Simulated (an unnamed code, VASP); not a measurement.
## AlAs: VASP beside the unnamed code

The input INCAR:

```
SYSTEM = AlAs
PREC = Accurate
ENCUT = 400
EDIFF = 1E-6
ISMEAR = 0
SIGMA = 0.05
LREAL = .False.
LASPH = .True.
NELM = 120
ALGO = Normal
ISIF = 2
LWAVE = .False.
LCHARG = .False.
LDIPOL = .True.
IDIPOL = 3
DIPOL = 0.5 0.5 0.366
GGA = PE
IVDW = 12
NBANDS = 16
GGA_COMPAT = .False.
NELMDL = -8
```

File KPOINTS:

```
regular mesh
0
Gamma
  9 9 1
  0 0 0
```

File POSCAR:

```
AlAs
1.0
    4.0381638309      0.0000000000      0.0000000000
   -2.0190819154      3.4971524622      0.0000000000
    0.0000000000      0.0000000000     18.4172773539
Al As
2 2
Direct
    0.3333333333      0.6666666667      0.2692384212
    0.2222222222      1.1111111111      0.4879807792
    0.6666666667      0.3333333333      0.2443357894
    0.5555555556      0.7777777778      0.4630781474
```

Input for the unnamed code:

```yaml
crystal:
  lattice:
    - [4.0381638309, 0.0, 0.0]
    - [-2.0190819154, 3.4971524622, 0.0]
    - [0.0, 0.0, 18.4172773539]
  atoms:
    - { symbol: Al, position: [0.3333333333, 0.6666666667, 0.2692384212] }
    - { symbol: As, position: [0.6666666667, 0.3333333333, 0.2443357894] }
    - { symbol: Al, position: [0.2222222222, 1.1111111111, 0.4879807792] }
    - { symbol: As, position: [0.5555555556, 0.7777777778, 0.4630781474] }
basis:
  ecutwfc: 420
kpoints:
  mp_grid: { grid: [9, 9, 1] }
hamiltonian:
  xc: pbe
  pseudopotentials: { kind: paw, paw: { folder: soft_1 } }
  dispersion: d3bj
scf:
  occupations: { method: gaussian, width: 0.05 }
output:
  forces: true
  eigenvalues: true
efield:
  axis: 3
  dipole_correction: true
  ramp_width: 0.04
```

Alike in both runs: task single point; functional PBE; dispersion D3(BJ); k mesh 9 × 9 × 1; occupations gaussian, width 0.05 eV; no spin polarisation.

|  | VASP | unnamed code |
| --- | --- | --- |
| version | VASP 6.6.1 | unnamed code |
| potentials or method | VASP PAW PBE potentials, release 64 (Al, As), cutoff 400 eV | scalar-relativistic, plane waves, PAW |
| valence electrons in the cell | 16 | 36 |

```tsv
	VASP	unnamed code	unnamed code less VASP
gap on the k mesh at the Fermi level (eV)	0.88	0.89	+0.002
least direct gap on the mesh (eV)	1.11	1.12	+0.009
rms of the force components (eV/Å)	0.101	0.098	-0.0030
```

VASP's potentials hold 16 valence electrons a cell and the unnamed code's 36, so a difference there can come from the potentials and not from the codes.

Cost of the runs:

|  | VASP | unnamed code |
| --- | --- | --- |
| wall time | not given | 18 s |
| run on | 1 core | 1 thread |
| processor | Intel Xeon 6975P-C (Granite Rapids) | Arm Neoverse V2 |
| launch command | `mpirun -np 1 vasp_std > vasp.out` | `dft run input.yaml --threads 1 --pin off --max-ram 3072MiB --backend cpu --events-out ev --progress --plain --runs-dir out` |

Each time is that of a single run on a host shared with other jobs, which can slow it. A run may also have computed things that aren't shown. The unnamed code was a development build.
